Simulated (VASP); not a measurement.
# Si12CO in VASP: a series of runs

Si12CO is run at these levels: PBE; tasks: single point.

All numbers are computed with VASP 6.6.1; they aren't measurements. Logs are shortened: lines on timing, memory, paths and dates and some standing lists are left out, and cuts for length are marked.

## 1. The cell of the first run

The cell holds a slab with vacuum, 14 atoms: a = 7.735 Å, b = 5.470 Å, c = 21.724 Å, α = 90.00°, β = 90.00°, γ = 90.00°.

## 2. Single point, PBE

INCAR

```
PREC = Accurate ; ENCUT = 520
EDIFF = 1E-6 ; ISMEAR = 0
SIGMA = 0.05 ; LREAL = F
LASPH = T ; NELM = 120
ALGO = Normal ; ISIF = 2
LWAVE = F ; LCHARG = T
LDIPOL = T ; IDIPOL = 3
DIPOL = 0.5 0.5 0.295 ; GGA = PE
LELF = T ; LVHAR = T
LVACPOTAV = T ; NBANDS = 42
GGA_COMPAT = F ; NELMDL = -8
```

KPOINTS

```
Automatic mesh
0
Gamma
  4 5 1
```

POSCAR

```
Si12CO
1.0
    7.7350711403      0.0000000000      0.0000000000
    0.0000000000      5.4695212563      0.0000000000
    0.0000000000      0.0000000000     21.7238421161
Si C O
12 1 1
Direct
    0.2500000000      0.0000000000      0.1841294914
    0.7500000000      0.0000000000      0.1841294914
    0.0000000000      0.2500000000      0.1841294914
    0.5000000000      0.2500000000      0.1841294914
    0.0000000000      0.5024402206      0.2710384099
    0.5000000000      0.5024402206      0.2710384099
    0.2500000000      0.7475597794      0.2710384099
    0.7500000000      0.7475597794      0.2710384099
    0.2500000000      0.0098635024      0.3555467801
    0.7500000000      0.0098635024      0.3555467801
    0.0000000000      0.2401364976      0.3555467801
    0.5000000000      0.2401364976      0.3555467801
    0.0000000000      0.0098635024      0.4222937207
   -0.0963126357     -0.0528871435      0.4600514922
```

Potentials or basis: VASP PAW PBE potentials, release 64 (Si, C, O).

Launch:

```console
cat potpaw_PBE.64/Si/POTCAR potpaw_PBE.64/C/POTCAR potpaw_PBE.64/O/POTCAR > POTCAR
mpirun -np 1 vasp_std > vasp.out
```

OUTCAR:

```text
PREC = Accurate
   ENCUT = 520
   EDIFF = 1E-6
   ISMEAR = 0
   LREAL = F
   LASPH = T
   NELM = 120
   ISIF = 2
   GGA = PE
   NELMDL = -8

 ion  position               nearest neighbor table
   1  0.250  0.000  0.184-   7 2.34   4 2.37   3 2.37
   2  0.750  0.000  0.184-   8 2.34   4 2.37   3 2.37
   3  0.000  0.250  0.184-   5 2.34   2 2.37   1 2.37
   4  0.500  0.250  0.184-   6 2.34   2 2.37   1 2.37
   5  0.000  0.502  0.271-  11 2.33   3 2.34   8 2.35   7 2.35
   6  0.500  0.502  0.271-  12 2.33   4 2.34   8 2.35   7 2.35
   7  0.250  0.748  0.271-   9 2.33   1 2.34   6 2.35   5 2.35
   8  0.750  0.748  0.271-  10 2.33   2 2.34   6 2.35   5 2.35
   9  0.250  0.010  0.356-  11 2.31  12 2.31   7 2.33  13 2.42
  10  0.750  0.010  0.356-  11 2.31  12 2.31   8 2.33  13 2.42
  11  0.000  0.240  0.356-  13 1.92  10 2.31   9 2.31   5 2.33
  12  0.500  0.240  0.356-   9 2.31  10 2.31   6 2.33
  13  0.000  0.010  0.422-  14 1.16  11 1.92   9 2.42  10 2.42
  14  0.904  0.947  0.460-  13 1.16

  LATTYP: Found a simple orthorhombic cell.
 ALAT       =     5.4695212563
 B/A-ratio  =     1.4142135624
 C/A-ratio  =     3.9717995594

  Lattice vectors:

 A1 = (   0.0000000000,  -5.4695212563,   0.0000000000)
 A2 = (   7.7350711403,   0.0000000000,   0.0000000000)
 A3 = (   0.0000000000,   0.0000000000,  21.7238421161)

Analysis of symmetry for initial positions (statically):
=====================================================================
 Subroutine PRICEL returns:
 Original cell was already a primitive cell.

 Routine SETGRP: Setting up the symmetry group for a
 simple orthorhombic supercell.

 Subroutine GETGRP returns: Found  1 space group operations
 (whereof  1 operations were pure point group operations)
 out of a pool of  8 trial point group operations.

The static configuration has the point symmetry C_1 .

Analysis of symmetry for dynamics (positions and initial velocities):
=====================================================================
 Subroutine PRICEL returns:
 Original cell was already a primitive cell.

 Routine SETGRP: Setting up the symmetry group for a
 simple orthorhombic supercell.

 Subroutine GETGRP returns: Found  1 space group operations
 (whereof  1 operations were pure point group operations)
 out of a pool of  8 trial point group operations.

[... 126 lines left out ...]
   EFERMI_NEDOS =   21; number of points for ismear=-14 and -15
   IALGO  =     38    algorithm
   IMIX   =      4    mixing-type and parameters
     AMIX     =   0.40;   BMIX     =  1.00
     AMIX_MAG =   1.60;   BMIX_MAG =  1.00
  volume/ion in A,a.u.               =      65.65       443.02
  Fermi-wavevector in a.u.,A,eV,Ry     =   0.651780  1.231685  5.779981  0.424817
  Thomas-Fermi vector in A             =   1.721489
   LORBIT       =      0    0 simple, 1 ext, 2 COOP (PROOUT), +10 PAW based schemes
   GGA     = PE    functional components
   LHFCALC =     F    Hartree Fock is set to
   AEXX    =    0.0000 exact exchange contribution
   IVDW    =     0    specifies the selected vdW correction
   LEPSILON=     F    determine dielectric tensor
   LRPA    =     F    only Hartree local field effects (RPA)
 non-spin polarized calculation
 Gauss-broadening in eV      SIGMA  =   0.05
  energy-cutoff  :      520.00
  volume of cell :      919.07
 maximum number of plane-waves:     24773
 NGX is ok and might be reduce to    60

 dipolmoment           0.000000      0.000000     -0.002860 electrons x Angstroem

 number of electron      57.9999988 magnetization

 dipolmoment           0.000000      0.000000      0.053276 electrons x Angstroem

 Free energy of the ion-electron system (eV)
  ---------------------------------------------------
  ext. energy  EPLUGINS =         0.00000000
  ---------------------------------------------------
  free energy    TOTEN  =       -70.59292417 eV

  energy without entropy =      -70.58316774  energy(sigma->0) =      -70.58804596

 E-fermi :  -1.9077     XC(G=0):  -3.4421

 val. band max:       -1.9303070015   @ k =   0.2500   0.4000   0.0000
 cond. band min:      -1.8644595239   @ k =  -0.2500   0.4000   0.0000
 fundamental gap:      0.0658474776
 Fermi energy:        -1.9077475629

 k-point     1 :       0.0000    0.0000    0.0000
  band No.  band energies     occupation
      1     -25.9227      2.00000
      2     -13.8415      2.00000
      3     -12.7306      2.00000
      4     -11.3238      2.00000
      5     -11.2560      2.00000
      6     -10.8254      2.00000
[... 473 lines left out ...]
     40       1.6719      0.00000
     41       1.9897      0.00000
 [bands above 41 left out]

------------------------ aborting loop because EDIFF is reached ----------------------------------------

  FORCE on cell =-STRESS in cart. coord.  units (eV):
  Direction    XX          YY          ZZ          XY          YZ          ZX
  --------------------------------------------------------------------------------------
  -------------------------------------------------------------------------------------
  Total        0.8093413      3.1991618      5.4094870      0.5453242     -1.8001964     -0.2278624
  in kB        1.4108864      5.5769472      9.4301023      0.9506379     -3.1381970     -0.3972217
  external PRESSURE =       5.4726453 kB  Pullay stress =       0.0000000 kB

 VOLUME and BASIS-vectors are now :
 -----------------------------------------------------------------------------
  energy-cutoff  :      520.00
  volume of cell :      919.07
      direct lattice vectors                 reciprocal lattice vectors
     7.735071140  0.000000000  0.000000000     0.129281293  0.000000000  0.000000000
     0.000000000  5.469521256  0.000000000     0.000000000  0.182831358  0.000000000
     0.000000000  0.000000000 21.723842116     0.000000000  0.000000000  0.046032373

 POSITION                                       TOTAL-FORCE (eV/Angst)
 -----------------------------------------------------------------------------------
      1.93377      0.00000      4.00000         0.110046      0.730626      0.172083
      5.80130      0.00000      4.00000        -0.072308      0.611634      0.103670
      0.00000      1.36738      4.00000        -0.035446     -0.731112      0.286588
      3.86754      1.36738      4.00000        -0.013510     -0.624837     -0.130760
      0.00000      2.74811      5.88800        -0.229720      0.595598     -0.550785
      3.86754      2.74811      5.88800        -0.025547     -0.044946     -0.061587
      1.93377      4.08879      5.88800         0.101287     -0.222626     -0.228758
      5.80130      4.08879      5.88800         0.033609     -0.187847     -0.056207
      1.93377      0.05395      7.72384        -0.296630     -0.172535     -0.073588
      5.80130      0.05395      7.72384        -0.621958     -0.337124     -1.236733
      0.00000      1.31343      7.72384         0.709093      0.273135     -0.593603
      3.86754      1.31343      7.72384         0.036075      0.198330      0.415180
      0.00000      0.05395      9.17384         1.449088      1.701294     -1.217566
      6.99009      5.18025      9.99409        -1.144080     -1.789591      3.172066
 -----------------------------------------------------------------------------------
    total drift:                               -0.000118      0.000196      0.000300

  FREE ENERGIE OF THE ION-ELECTRON SYSTEM (eV)
  ---------------------------------------------------
  free  energy   TOTEN  =       -70.5929241727 eV

  energy  without entropy=      -70.5831677441  energy(sigma->0) =      -70.58804596

 vacuum level on the upper side and lower side of the slab         3.087         2.859
```

OSZICAR:

```text
N       E                     dE             d eps       ncg     rms          rms(c)
DAV:   1     0.353671184218E+03    0.35367E+03   -0.17977E+04   932   0.973E+02
DAV:   2    -0.183741272551E+02   -0.37205E+03   -0.36120E+03  1332   0.189E+02
DAV:   3    -0.705570169066E+02   -0.52183E+02   -0.51075E+02  1152   0.713E+01
[... 23 lines left out ...]
DAV:  27    -0.705929144980E+02   -0.91266E-05   -0.32520E-07   752   0.148E-03    0.312E-04
DAV:  28    -0.705929195735E+02   -0.50755E-05   -0.19562E-07   752   0.940E-04    0.260E-04
DAV:  29    -0.705929221089E+02   -0.25354E-05   -0.63012E-08   638   0.550E-04    0.910E-05
DAV:  30    -0.705929237533E+02   -0.16444E-05   -0.62836E-08   694   0.443E-04    0.668E-05
DAV:  31    -0.705929241727E+02   -0.41936E-06   -0.17739E-08   592   0.261E-04
   1 F= -.70592924E+02 E0= -.70588046E+02  d E =-.975643E-02
```

Wall time 30 min (1 thread of Oxide Virtual Turin-like, shared host); peak memory 0.95 GiB.

What came out:

* Free energy: -70.5929 eV
* Largest force: 3.818 eV/Å
* Band gap on the k mesh: zero (bands 29 and 30 overlap by 0.15 eV)

Forces in eV/Å, atoms in the order of the input:
```
Si   0.110  0.731  0.172
Si  -0.072  0.612  0.104
Si  -0.035 -0.731  0.287
Si  -0.014 -0.625 -0.131
Si  -0.230  0.596 -0.551
Si  -0.026 -0.045 -0.062
Si   0.101 -0.223 -0.229
Si   0.034 -0.188 -0.056
Si  -0.297 -0.173 -0.074
Si  -0.622 -0.337 -1.237
Si   0.709  0.273 -0.594
Si   0.036  0.198  0.415
C    1.449  1.701 -1.218
O   -1.144 -1.790  3.172
```

Levels at points of the mesh, in eV from the Fermi level:
| k point | band 25 | band 26 | band 27 | band 28 | band 29 | band 30 | band 31 | band 32 | band 33 | band 34 |
| --- | --- | --- | --- | --- | --- | --- | --- | --- | --- | --- |
| (0.00, 0.00, 0.00) | -1.10 | -0.79 | -0.67 | -0.38 | -0.16 | 0.16 | 0.24 | 0.44 | 1.26 | 1.61 |
| (0.50, 0.00, 0.00) | -1.28 | -0.84 | -0.74 | -0.59 | -0.21 | -0.10 | 0.75 | 0.80 | 1.35 | 1.93 |

## 3. Single point, PBE

INCAR

```
SYSTEM = Si12CO
  PREC = Accurate
  ENCUT = 520
  EDIFF = 1E-6
  ISMEAR = 0
  SIGMA = 0.05
  LREAL = .False.
  LASPH = .True.
  NELM = 120
  ALGO = Normal
  ISIF = 2
  LWAVE = .False.
  LCHARG = .False.
  LDIPOL = .True.
  IDIPOL = 3
  DIPOL = 0.5 0.5 0.295
  GGA = PE
  NBANDS = 42
  GGA_COMPAT = .False.
  NELMDL = -8
```

KPOINTS

```
Automatic mesh
0
Gamma
  4 5 1
  0 0 0
```

Changes to POSCAR since step 2:

```diff
@@ -21,2 +21,2 @@
     0.0000000000      0.0098635024      0.4222937207
-   -0.0963126357     -0.0528871435      0.4600514922
+    0.0865830837     -0.0767195814      0.4600514922
```

Potentials or basis: VASP PAW PBE potentials, release 64 (Si, C, O).

Launch:

```console
cat potpaw_PBE.64/Si/POTCAR potpaw_PBE.64/C/POTCAR potpaw_PBE.64/O/POTCAR > POTCAR
mpirun -np 1 vasp_std > vasp.out
```

It took 16 min on 1 thread of Oxide Virtual Turin-like, shared host; peak memory 0.95 GiB.

It converged, with:

```yaml
Free_energy: -70.7547 eV
Largest_force: 3.456 eV/Å
Band_gap_on_the_k_mesh: zero (bands 29 and 30 overlap by 0.15 eV)
```

Forces in eV/Å, atoms in the order of the input:
```
Si   0.076  0.619  0.122
Si  -0.110  0.748  0.180
Si   0.035 -0.694  0.276
Si   0.016 -0.634 -0.147
Si   0.233  0.611 -0.625
Si   0.022 -0.038 -0.050
Si  -0.028 -0.173 -0.039
Si  -0.104 -0.204 -0.189
Si   0.637 -0.318 -1.220
Si   0.265 -0.195 -0.089
Si  -0.626  0.097 -0.328
Si  -0.020  0.205  0.404
C   -1.217  1.778 -1.128
O    0.819 -1.801  2.834
```

Levels at points of the mesh, in eV from the Fermi level:
```tsv
k point	band 26	band 27	band 28	band 29	band 30	band 31	band 32	band 33
(0.00, 0.00, 0.00)	-0.79	-0.67	-0.38	-0.16	0.16	0.27	0.44	1.31
(0.50, 0.00, 0.00)	-0.84	-0.74	-0.59	-0.21	-0.10	0.74	0.85	1.34
```

## 4. Single point, PBE

INCAR

```
PREC     = Accurate       # precision mode
ENCUT    = 520            # plane-wave cutoff, eV
EDIFF    = 1E-6           # SCF threshold, eV
ISMEAR   = 0              # smearing method
SIGMA    = 0.05           # smearing width, eV
LREAL    = False          # projectors in reciprocal space
LASPH    = True           # aspherical terms in the spheres
NELM     = 120            # most SCF steps
ALGO     = Normal         # electronic algorithm
ISIF     = 2              # what is computed and relaxed
LWAVE    = False          # write WAVECAR
LCHARG   = False          # write CHGCAR
LDIPOL   = True         
IDIPOL   = 3            
DIPOL    = 0.5 0.5 0.293
GGA      = PE             # functional
NBANDS   = 42             # bands
GGA_COMPAT= False        
NELMDL   = -8
```

KPOINTS

```
regular mesh
0
Gamma
  4 5 1
```

Changes to POSCAR since step 3:

```diff
@@ -21,2 +21,2 @@
     0.0000000000      0.0098635024      0.4222937207
-    0.0865830837     -0.0767195814      0.4600514922
+   -0.1315655071     -0.0758554740      0.4361140243
```

Launch:

```console
cat potpaw_PBE.64/Si/POTCAR potpaw_PBE.64/C/POTCAR potpaw_PBE.64/O/POTCAR > POTCAR
mpirun -np 1 vasp_std > vasp.out
```

It took 16 min on 1 thread of Oxide Virtual Turin-like, shared host; peak memory 0.95 GiB.

The run converged. Its results:

```
Free energy            : -70.1602 eV
Largest force          : 7.600 eV/Å
Band gap on the k mesh : zero (bands 29 and 30 overlap by 0.06 eV)
```

Forces on the atoms (eV/Å):
```
Si   0.037  0.663  0.155
Si  -0.006  0.447 -0.013
Si  -0.064 -0.716  0.274
Si   0.019 -0.708  0.066
Si  -0.070  0.495 -0.375
Si  -0.046 -0.041  0.046
Si   0.075 -0.242 -0.255
Si   0.098 -0.309 -0.196
Si  -0.290 -0.435  0.073
Si  -0.520  0.084 -0.732
Si   0.608  1.061 -0.848
Si  -0.166  0.333  0.434
C    6.131  3.619 -1.074
O   -5.806 -4.251  2.445
```

Levels at points of the mesh, in eV from the Fermi level:
| k point | band 26 | band 27 | band 28 | band 29 | band 30 | band 31 | band 32 | band 33 |
| --- | --- | --- | --- | --- | --- | --- | --- | --- |
| (0.00, 0.00, 0.00) | -0.80 | -0.54 | -0.30 | -0.19 | -0.02 | 0.39 | 0.63 | 0.85 |
| (0.50, 0.00, 0.00) | -0.95 | -0.75 | -0.60 | -0.24 | 0.02 | 0.58 | 0.98 | 1.30 |

## 5. Single point, PBE

INCAR

```
SYSTEM = Si12CO
  PREC = Accurate
  ENCUT = 520
  EDIFF = 1E-6
  ISMEAR = 0
  SIGMA = 0.05
  LREAL = .False.
  LASPH = .True.
  NELM = 120
  ALGO = Normal
  ISIF = 2
  LWAVE = .False.
  LCHARG = .False.
  LDIPOL = .True.
  IDIPOL = 3
  DIPOL = 0.5 0.5 0.293
  GGA = PE
  NBANDS = 42
  GGA_COMPAT = .False.
  NELMDL = -8
```

KPOINTS

```
Automatic mesh
0
Gamma
  4 5 1
  0 0 0
```

Changes to POSCAR since step 4:

```diff
@@ -21,2 +21,2 @@
     0.0000000000      0.0098635024      0.4222937207
-   -0.1315655071     -0.0758554740      0.4361140243
+    0.1182746919     -0.1084111895      0.4361140243
```

Launch:

```console
cat potpaw_PBE.64/Si/POTCAR potpaw_PBE.64/C/POTCAR potpaw_PBE.64/O/POTCAR > POTCAR
mpirun -np 1 vasp_std > vasp.out
```

It took 26 min on 1 thread of Oxide Virtual Turin-like, shared host; peak memory 0.95 GiB.

It converged, with:

| Quantity | Value |
| --- | --- |
| Free energy | -70.3796 eV |
| Largest force | 6.429 eV/Å |
| Band gap on the k mesh | zero (bands 29 and 30 overlap by 0.07 eV) |

Forces on the atoms (eV/Å):
```
Si   0.010  0.456  0.041
Si  -0.060  0.699  0.156
Si   0.054 -0.698  0.258
Si   0.016 -0.701  0.007
Si   0.129  0.501 -0.391
Si   0.016 -0.032  0.048
Si  -0.078 -0.260 -0.203
Si  -0.067 -0.218 -0.215
Si   0.621 -0.139 -0.816
Si   0.225 -0.413  0.170
Si  -0.494  0.885 -0.572
Si   0.228  0.313  0.417
C   -5.123  3.706 -0.917
O    4.524 -4.099  2.015
```

Levels at points of the mesh, in eV from the Fermi level:
| k point | band 25 | band 26 | band 27 | band 28 | band 29 | band 30 | band 31 | band 32 | band 33 | band 34 |
| --- | --- | --- | --- | --- | --- | --- | --- | --- | --- | --- |
| (0.00, 0.00, 0.00) | -1.14 | -0.80 | -0.55 | -0.32 | -0.19 | -0.02 | 0.42 | 0.70 | 0.86 | 1.49 |
| (0.50, 0.00, 0.00) | -1.63 | -0.92 | -0.75 | -0.62 | -0.23 | 0.03 | 0.62 | 0.94 | 1.38 | 1.82 |

## 6. Single point, PBE

INCAR

```
SYSTEM = Si12CO
ALGO     = Normal         ! electronic algorithm
DIPOL    = 0.5 0.5 0.292
EDIFF    = 1E-6           ! SCF threshold, eV
ENCUT    = 520            ! plane-wave cutoff, eV
GGA      = PE             ! functional
GGA_COMPAT= .FALSE.      
IDIPOL   = 3            
ISIF     = 2              ! what is computed and relaxed
ISMEAR   = 0              ! smearing method
LASPH    = .TRUE.         ! aspherical terms in the spheres
LCHARG   = .TRUE.         ! write CHGCAR
LDIPOL   = .TRUE.       
LELF     = .TRUE.         ! ELF
LREAL    = .FALSE.        ! projectors in reciprocal space
LVACPOTAV= .TRUE.       
LVHAR    = .TRUE.       
LWAVE    = .FALSE.        ! write WAVECAR
NBANDS   = 42             ! bands
NELM     = 120            ! most SCF steps
NELMDL   = -8           
PREC     = Accurate       ! precision mode
SIGMA    = 0.05           ! smearing width, eV
```

KPOINTS

```
k-points
0
G
  4 5 1
  0 0 0
```

Changes to POSCAR since step 5:

```diff
@@ -21,2 +21,2 @@
     0.0000000000      0.0098635024      0.4222937207
-    0.1182746919     -0.1084111895      0.4361140243
+    0.1493337296     -0.0095956016      0.4222937207
```

Potentials or basis: VASP PAW PBE potentials, release 64 (Si, C, O).

Launch:

```console
cat potpaw_PBE.64/Si/POTCAR potpaw_PBE.64/C/POTCAR potpaw_PBE.64/O/POTCAR > POTCAR
mpirun -np 1 vasp_std > vasp.out
```

Run time: 17 min. Hardware: 1 thread of Oxide Virtual Turin-like, shared host; peak memory 0.95 GiB.

The run converged. Its results:

| Quantity | Value |
| --- | --- |
| Free energy | -68.4445 eV |
| Largest force | 11.964 eV/Å |
| Band gap on the k mesh | zero (bands 29 and 30 overlap by 0.08 eV) |

Forces in eV/Å, atoms in the order of the input:
```
Si    0.054   0.482  -0.146
Si   -0.025   0.567   0.160
Si    0.117  -0.626   0.242
Si   -0.151  -0.741   0.080
Si   -0.248   0.513  -0.340
Si    0.110  -0.077   0.117
Si   -0.196  -0.384  -0.092
Si   -0.039  -0.258  -0.275
Si    1.836   0.990  -3.548
Si    0.299  -0.639  -0.313
Si   -1.055   2.330  -2.299
Si    0.086   0.416   0.486
C   -10.506   2.314   0.949
O     9.719  -4.889   4.978
```

Levels at points of the mesh, in eV from the Fermi level:
```tsv
k point	band 25	band 26	band 27	band 28	band 29	band 30	band 31	band 32	band 33	band 34
(0.00, 0.00, 0.00)	-1.09	-0.80	-0.53	-0.38	-0.07	-0.01	0.23	0.47	0.89	1.51
(0.50, 0.00, 0.00)	-1.59	-1.03	-0.77	-0.51	-0.26	0.04	0.38	0.95	1.21	1.85
```

## 7. Summary

```tsv
cell	gap on the mesh (eV)	largest force (eV/Å)
as given, atomic positions A	none	3.82
as given, atomic positions B	none	3.46
as given, atomic positions C	none	7.60
as given, atomic positions D	none	6.43
as given, atomic positions E	none	11.96
```

Alike in all rows: task single point; level PBE; potentials or basis VASP PAW PBE potentials, release 64 (Si, C, O); no spin polarisation; k mesh 4 × 5 × 1; cutoff (eV) 520; smearing gaussian 0.05 eV.

Absolute energies hang on the potentials; compare differences alone.

The gap in the log of VASP goes by the Fermi energy; the results here count the filled bands.